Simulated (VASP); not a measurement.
# Na: single point with LDA

The system is Na.

```xyz
1
Lattice="-1.9653 1.9653 1.9653 1.9653 -1.9653 1.9653 1.9653 1.9653 -1.9653" Properties=species:S:1:pos:R:3 pbc="T T T"
Na    0.0000    0.0000    0.0000
```

```json
{
  "Program": "VASP 6.6.1",
  "Task": "single point",
  "Functional": "LDA",
  "Potentials or basis": "VASP PAW LDA potentials, release 64 (Na_pv)",
  "Cutoff": "500 eV",
  "k mesh": "18 × 18 × 18",
  "Occupations": "fermi-dirac, width 0.1 eV",
  "Spin": "no spin polarisation",
  "Dipole correction": "no",
  "Further INCAR settings": "ALGO = Normal; EDIFF = 1e-06; NBANDS = 10"
}
```

```json
{"Pressure": "0.9 GPa", "Band gap on the k mesh": "zero (an odd number of electrons rules out a gap without spin polarisation)"}
```

Levels at points of the mesh, in eV from the Fermi level:
```csv
k point,band 1,band 2,band 3,band 4,band 5,band 6
"(0.00, 0.00, 0.00)",-24.81,-24.81,-24.81,-3.73,12.96,12.96
"(0.50, 0.00, 0.00)",-24.89,-24.84,-24.81,0.83,1.40,9.03
"(0.50, 0.50, 0.50)",-24.86,-24.86,-24.86,4.89,4.89,5.57
```

It took 40 s on 1 thread of Intel Xeon 8481C, with other jobs on the host, peak memory 0.16 GiB.
